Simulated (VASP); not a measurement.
Wanted: the native input for a VASP 6.6.1 run.

* Task: relaxation of cell and atoms
* Functional: PBE
* Potentials or basis: VASP PAW PBE potentials, release 64 (Pt, F)
* Cutoff: 600 eV
* k mesh: 6 × 6 × 6
* Occupations: gaussian, width 0.1 eV
* Spin: no spin polarisation
* Dipole correction: no
* Further INCAR settings: ALGO = Normal; EDIFF = 1e-07; IBRION = 2; EDIFFG = -0.04; NSW = 90; ISIF = 3

The structure of Pt2F lies in POSCAR:

```
Pt2F
1.0
    0.0000000000      2.7802173900      2.7802173900
    2.7802173900      0.0000000000      2.7802173900
    2.7802173900      2.7802173900      0.0000000000
Pt F
2 1
Direct
    0.2500000000      0.2500000000      0.2500000000
    0.7500000000      0.7500000000      0.7500000000
    0.0000000000      0.0000000000      0.0000000000
```

The cell was generated, and may not be a known phase.

These files were run (other wordings do the same):

INCAR

```
PREC = Accurate
ENCUT = 600
EDIFF = 1E-7
ISMEAR = 0
SIGMA = 0.1
LREAL = False
LASPH = True
NELM = 120
ALGO = Normal
ISIF = 3
LWAVE = False
LCHARG = False
GGA = PE
IBRION = 2
NSW = 90
EDIFFG = -0.04
GGA_COMPAT = False
NELMIN = 4
```

KPOINTS

```
regular mesh
0
Gamma
  6 6 6
```

Potentials or basis: VASP PAW PBE potentials, release 64 (Pt, F).

Command:

```bash
$ cat potpaw_PBE.64/Pt/POTCAR potpaw_PBE.64/F/POTCAR > POTCAR
$ mpirun -np 1 vasp_std > vasp.out
```

It gave:

```yaml
Relaxed_volume: 15.47 Å³/atom
Relaxed_cell: a = 4.034 Å, b = 4.034 Å, c = 4.034 Å, α = 60.00°, β = 60.00°, γ = 60.00°
Space_group_after_relaxing_to_0.1_Å: Fm-3m (No. 225)
Energy_gained_by_relaxing: 40.2 meV/atom
Ionic_steps: 3
Pressure_after_relaxing: -0.1 GPa
Band_gap_on_the_k_mesh: zero (an odd number of electrons rules out a gap without spin polarisation)
```

Caveat: spin-orbit coupling is left out, which moves the levels of the heavy elements.

Wall time 77 s on 1 thread of Intel Xeon 8481C, on a shared host, peak memory 0.19 GiB.
